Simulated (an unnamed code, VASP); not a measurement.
## One calculation of MnNi2Cl6, two programs

```
Cl Ni Mn
1.0
     0.00000    4.49475    4.49475
     4.49475    0.00000    4.49475
     4.49475    4.49475    0.00000
Cl Ni Mn
6 2 1
Direct
  0.76400 0.23600 0.23600
  0.23600 0.76400 0.23600
  0.23600 0.76400 0.76400
  0.76400 0.23600 0.76400
  0.23600 0.23600 0.76400
  0.76400 0.76400 0.23600
  0.25000 0.25000 0.25000
  0.75000 0.75000 0.75000
  0.00000 0.00000 0.00000
```

Alike in both runs: task single point; functional PBE; k mesh 4 × 4 × 4; no spin polarisation.

|  | VASP | unnamed code |
| --- | --- | --- |
| version | VASP 6.6.1 | unnamed code |
| potentials or method | VASP PAW PBE potentials, release 64 (Cl, Ni, Mn_pv), cutoff 600 eV | PAW plane waves |
| occupations | fermi-dirac, width 0.1 eV | fermi-dirac |
| valence electrons in the cell | 75 | 93 |

The unnamed code gave:

```
gap on the k mesh at the Fermi level (eV) : none
pressure (GPa)                            : 5.7
rms of the force components (eV/Å)        : 0.890
```

What did VASP give for the same quantities?

gap on the k mesh at the Fermi level (eV): none; pressure (GPa): 5.6; rms of the force components (eV/Å): 0.883.

Atom by atom the forces differ by 0.007 eV/Å (rms over components). A gap of «none» marks a metal or a gap that the smearing closes. VASP's potentials hold 75 valence electrons a cell and the unnamed code's 93, so a difference there can come from the potentials and not from the codes.

How long it took:

- unnamed code: 3.2 s of wall time on 1 thread of an Intel Xeon 6975P-C (Granite Rapids), started by `dft run input.yaml --threads 1 --pin off --max-ram 2560MiB --backend cpu --events-out ev --progress --plain --runs-dir out`.

Each run was timed once on a host shared with other jobs, which can slow it. A time includes anything else that the run computed. The unnamed code was a development build. These times show the scale of the cost.
